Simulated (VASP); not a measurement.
Here is a VASP 6.6.1 calculation.

INCAR

```
SYSTEM = Na4BI
  ALGO = Normal
  EDIFF = 1E-6
  ENCUT = 520
  GGA = PE
  ISIF = 2
  ISMEAR = 0
  LASPH = .TRUE.
  LCHARG = .FALSE.
  LREAL = .FALSE.
  LWAVE = .FALSE.
  NBANDS = 28
  NELM = 60
  PREC = Accurate
  SIGMA = 0.1
```

File KPOINTS:

```
k-points
0
G
  4 4 4
  0 0 0
```

File POSCAR:

```
Na4BI
1.0
   -2.0273141107      6.0434809196      3.5989255641
    2.0273141107     -6.0434809196      3.5989255641
    2.0273141107      6.0434809196     -3.5989255641
Na B I
4 1 1
Direct
    0.6677138417      0.2934410391      0.3742728026
    0.0808317635      0.7065589609      0.3742728026
    0.9191682365      0.2934410391      0.6257271974
    0.3322861583      0.7065589609      0.6257271974
    0.0000000000      0.0000000000      0.0000000000
    0.5000000000      0.5000000000      0.0000000000
```

Potentials or basis: VASP PAW PBE potentials, release 64 (Na_pv, B, I).

Command:

```console
$ cat potpaw_PBE.64/Na_pv/POTCAR potpaw_PBE.64/B/POTCAR potpaw_PBE.64/I/POTCAR > POTCAR
$ mpirun -np 1 vasp_std > vasp.out
```

Problem. What does it give for the largest force?

Solution. 0.004 eV/Å.

Problem. Predict the band gap on the k mesh.

Solution. Zero (bands 19 and 20 overlap by 1.02 eV).

Problem. What does it give for the pressure?

Solution. 0.1 GPa.

Stress tensor (GPa, compression positive):
```
-0.03  0.00  0.00
 0.00  0.38  0.00
 0.00  0.00  0.04
```

Caveat: the k points lie up to 0.41 Å⁻¹ apart, too coarse for converged energies and pressures of a metal; spin-orbit coupling is left out, which moves the levels of the heavy elements.

Time and hardware: the PBE single point behind this (6 atoms in its input) took 3.6 min on one MPI rank of virtual AMD Turin. The host was shared, so the time is rough.
